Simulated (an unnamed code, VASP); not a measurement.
# P: VASP beside the unnamed code

File INCAR:

```
PREC     = Accurate       # precision mode
ENCUT    = 520            # plane-wave cutoff, eV
EDIFF    = 1E-7           # SCF threshold, eV
ISMEAR   = 0              # smearing method
SIGMA    = 0.05           # smearing width, eV
LREAL    = False          # projectors in reciprocal space
LASPH    = True           # aspherical terms in the spheres
NELM     = 100            # most SCF steps
ALGO     = Normal         # electronic algorithm
ISIF     = 2              # what is computed and relaxed
LWAVE    = False          # write WAVECAR
LCHARG   = False          # write CHGCAR
GGA      = PS             # functional
NBANDS   = 18             # bands
```

KPOINTS

```
regular mesh
0
Gamma
  8 1 6
```

The input POSCAR:

```
P
1.0
    3.2843671017      0.0000000000      0.0000000000
    0.0000000000     34.8747470704      0.0000000000
    0.0000000000      0.0000000000      4.4369100789
P
4
Direct
    0.1033414489      0.9794199165      0.5826201292
    0.0000000000      0.0303123764      0.4173798708
    0.5000000000      0.0303123764      0.0826201292
    0.5000000000      0.9696876236      0.9173798708
```

Input for the unnamed code:

```yaml
crystal:
  lattice:
    - [3.2843671017, 0.0, 0.0]
    - [0.0, 34.8747470704, 0.0]
    - [0.0, 0.0, 4.4369100789]
  atoms:
    - { symbol: P, position: [0.1033414489, 0.9794199165, 0.5826201292] }
    - { symbol: P, position: [0.0, 0.0303123764, 0.4173798708] }
    - { symbol: P, position: [0.5, 0.0303123764, 0.0826201292] }
    - { symbol: P, position: [0.5, 0.9696876236, 0.9173798708] }
basis:
  ecutwfc: 420
kpoints:
  mp_grid: { grid: [8, 1, 6] }
hamiltonian:
  xc: pbesol
scf:
  occupations: { method: gaussian, width: 0.05 }
output:
  forces: true
  stress: true
  eigenvalues: true
  write_density: true
  write_potential: true
  elf: true
  volumetric_format: npy
```

Alike in both runs: task single point; functional PBEsol; k mesh 8 × 1 × 6; occupations gaussian, width 0.05 eV; no spin polarisation.

```csv
,VASP,unnamed code
version,VASP 6.6.1,unnamed code
potentials or method,"VASP PAW PBE potentials, release 64 (P)","scalar-relativistic, plane waves, PAW"
plane-wave cutoff (eV),520,420
valence electrons in the cell,20,20
```

|  | VASP | unnamed code | unnamed code less VASP |
| --- | --- | --- | --- |
| gap on the k mesh at the Fermi level (eV) | 0.63 | 0.62 | -0.015 |
| least direct gap on the mesh (eV) | 0.66 | 0.66 | -0.002 |
| rms of the force components (eV/Å) | 2.436 | 2.455 | +0.0188 |

VASP's potentials were made for PBE, not for PBEsol. Atom by atom the forces differ by 0.025 eV/Å (rms over components). The functional is the same, so the differences come from potentials, cutoffs and numerics.

Time and hardware:

|  | VASP | unnamed code |
| --- | --- | --- |
| wall time | not given | 18 s |
| run on | 1 core | 1 thread |
| processor | AMD EPYC 9R45 (Zen 5) | Intel Xeon Platinum 8488C (Sapphire Rapids) |
| launch command | `mpirun -np 1 vasp_std > vasp.out` | `dft run input.yaml --threads 1 --pin off --max-ram 2560MiB --backend cpu --events-out ev --progress --plain --runs-dir out` |

Each run was timed once on a host shared with other jobs, which can slow it. A time includes anything else that the run computed. The unnamed code was a development build. These times show the scale of the cost.
